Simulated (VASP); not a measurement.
Runs of VASP 6.6.1 on WC. The structure is that of space group P-6m2 (No. 187), or close to it. The cells are those of the table. 

```tsv
task	cell	gap on the mesh (eV)	pressure (GPa)	largest force (eV/Å)
single point	a = 2.901, b = 2.926, c = 2.829 Å, angles 90.4, 91.1, 120.9°, 2 atoms	none	0.9	0.14
electric field gradients	a = 2.813, b = 2.813, c = 2.829 Å, angles 90.0, 90.0, 120.0°, 2 atoms	none	27.9	-
electric field gradients	a = 2.871, b = 2.871, c = 2.829 Å, angles 90.0, 90.0, 120.0°, 2 atoms	none	(a)	-
single point	a = 2.901, b = 2.863, c = 2.830 Å, angles 89.4, 88.3, 118.7°, 2 atoms	none	(b)	0.13
electric field gradients	a = 2.901, b = 2.901, c = 2.801 Å, angles 90.0, 90.0, 120.0°, 2 atoms	none	5.2	-
single point	a = 2.901, b = 2.888, c = 2.829 Å, angles 89.8, 89.4, 119.6°, 2 atoms	none	0.6	0.05
```

Alike in all rows: level PBEsol; potentials or basis VASP PAW PBE potentials, release 64 (W_sv, C); no spin polarisation; k mesh 13 × 13 × 12; cutoff (eV) 520; smearing fermi-dirac 0.05 eV.

Q: Fill in the values left out.

A: (a) 8.7; (b) 1.5.

Caveats: the PAW data sets were made with another functional, which shifts forces and pressure a little; spin-orbit coupling is left out, which moves the levels of the heavy elements; the stress differs along the axes, from 14 to 35 GPa (at least some runs); the stress differs along the axes, from 4 to 11 GPa (at least some runs); the stress differs along the axes, from 2 to 11 GPa (at least some runs).

A k mesh can miss the band edges, and the runs leave out spin-orbit coupling on W.

A gap of «none» marks levels without a gap at the run's occupations.

Timing: 6 timed runs behind this (inputs of 2 atoms) needed 16 s to 3.4 min of wall time each (median 1.7 min), on one MPI rank of AMD EPYC 9R45 (Zen 5) or Intel Xeon 8481C. Launch command: `mpirun -np 1 vasp_std > vasp.out`. The hosts were shared with other jobs.
